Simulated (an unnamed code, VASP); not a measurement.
# One calculation of BeH2, two programs

INCAR

```
SYSTEM = BeH2
ALGO = Normal
EDIFF = 1E-6
ENCUT = 520
GGA = PE
ISIF = 2
ISMEAR = 0
LASPH = .TRUE.
LCHARG = .FALSE.
LREAL = Auto
LWAVE = .FALSE.
NBANDS = 34
NELM = 80
PREC = Accurate
SIGMA = 0.1
```

The input KPOINTS:

```
k-points
0
G
  4 4 4
  0 0 0
```

Contents of POSCAR:

```
BeH2
1.0
   -3.8418784400      3.8418784400      3.1700221800
    3.8418784400     -3.8418784400      3.1700221800
    3.8418784400      3.8418784400     -3.1700221800
Be H
8 16
Direct
    0.5385858800      0.0385858800      0.2035503400
    0.8350355400      0.3350355400      0.7964496600
    0.0385858800      0.8350355400      0.5000000000
    0.3350355400      0.5385858800      0.5000000000
    0.6649644600      0.4614141200      0.5000000000
    0.9614141200      0.1649644600      0.5000000000
    0.1649644600      0.6649644600      0.2035503400
    0.4614141200      0.9614141200      0.7964496600
    0.6017751700      0.2500000000      0.3517751700
    0.7500000000      0.1017751700      0.3517751700
    0.3517751700      0.8517751700      0.2035503400
    0.5000000000      0.0000000000      0.0000000000
    0.7500000000      0.3982248300      0.6482248300
    0.8982248300      0.2500000000      0.6482248300
    0.0000000000      0.5000000000      0.0000000000
    0.6482248300      0.1482248300      0.7964496600
    0.8517751700      0.6482248300      0.5000000000
    0.0000000000      0.0000000000      0.5000000000
    0.1017751700      0.7500000000      0.3517751700
    0.2500000000      0.8982248300      0.6482248300
    0.5000000000      0.5000000000      0.5000000000
    0.1482248300      0.3517751700      0.5000000000
    0.2500000000      0.6017751700      0.3517751700
    0.3982248300      0.7500000000      0.6482248300
```

Input for the unnamed code:

```yaml
crystal:
  lattice:
    - [-3.84187844, 3.84187844, 3.17002218]
    - [3.84187844, -3.84187844, 3.17002218]
    - [3.84187844, 3.84187844, -3.17002218]
  atoms:
    - { symbol: Be, position: [0.53858588, 0.03858588, 0.20355034] }
    - { symbol: Be, position: [0.83503554, 0.33503554, 0.79644966] }
    - { symbol: Be, position: [0.03858588, 0.83503554, 0.5] }
    - { symbol: Be, position: [0.33503554, 0.53858588, 0.5] }
    - { symbol: Be, position: [0.66496446, 0.46141412, 0.5] }
    - { symbol: Be, position: [0.96141412, 0.16496446, 0.5] }
    - { symbol: Be, position: [0.16496446, 0.66496446, 0.20355034] }
    - { symbol: Be, position: [0.46141412, 0.96141412, 0.79644966] }
    - { symbol: H, position: [0.60177517, 0.25, 0.35177517] }
    - { symbol: H, position: [0.75, 0.10177517, 0.35177517] }
    - { symbol: H, position: [0.35177517, 0.85177517, 0.20355034] }
    - { symbol: H, position: [0.5, 0.0, 0.0] }
    - { symbol: H, position: [0.75, 0.39822483, 0.64822483] }
    - { symbol: H, position: [0.89822483, 0.25, 0.64822483] }
    - { symbol: H, position: [0.0, 0.5, 0.0] }
    - { symbol: H, position: [0.64822483, 0.14822483, 0.79644966] }
    - { symbol: H, position: [0.85177517, 0.64822483, 0.5] }
    - { symbol: H, position: [0.0, 0.0, 0.5] }
    - { symbol: H, position: [0.10177517, 0.75, 0.35177517] }
    - { symbol: H, position: [0.25, 0.89822483, 0.64822483] }
    - { symbol: H, position: [0.5, 0.5, 0.5] }
    - { symbol: H, position: [0.14822483, 0.35177517, 0.5] }
    - { symbol: H, position: [0.25, 0.60177517, 0.35177517] }
    - { symbol: H, position: [0.39822483, 0.75, 0.64822483] }
basis:
  ecutwfc: 420
kpoints:
  mp_grid: { grid: [4, 4, 4] }
hamiltonian:
  xc: pbe
scf:
  occupations: { method: gaussian, width: 0.1 }
  lower_state_search: "off"
output:
  forces: true
  stress: true
  eigenvalues: true
```

Alike in both runs: task single point; functional PBE; k mesh 4 × 4 × 4; occupations gaussian, width 0.1 eV; no spin polarisation.

```csv
,VASP,unnamed code
version,VASP 6.6.1,unnamed code
potentials or method,"VASP PAW PBE potentials, release 64 (Be, H), cutoff 520 eV","scalar-relativistic, plane waves, PAW"
valence electrons in the cell,32,32
```

The unnamed code gave:

* gap on the k mesh at the Fermi level (eV): 4.96
* least direct gap on the mesh (eV): 5.32
* rms of the force components (eV/Å): 0.542

Which values does VASP return?

gap on the k mesh at the Fermi level (eV): 4.95; least direct gap on the mesh (eV): 5.32; rms of the force components (eV/Å): 0.540.

Atom by atom the forces differ by 0.010 eV/Å (rms over components).

Cost of the runs:

|  | unnamed code | VASP |
| --- | --- | --- |
| wall time | 4.3 s | not given |
| run on | 1 thread | 1 core |
| processor | Arm Neoverse V2 | Intel Xeon Platinum 8488C (Sapphire Rapids) |
| launch command | `dft run input.yaml --threads 1 --pin off --max-ram 2560MiB --backend cpu --events-out ev --progress --plain --runs-dir out` | `mpirun -np 1 vasp_std > vasp.out` |

Each run was timed once on a host shared with other jobs, which can slow it. A time includes anything else that the run computed. The unnamed code was a development build. These times show the scale of the cost.
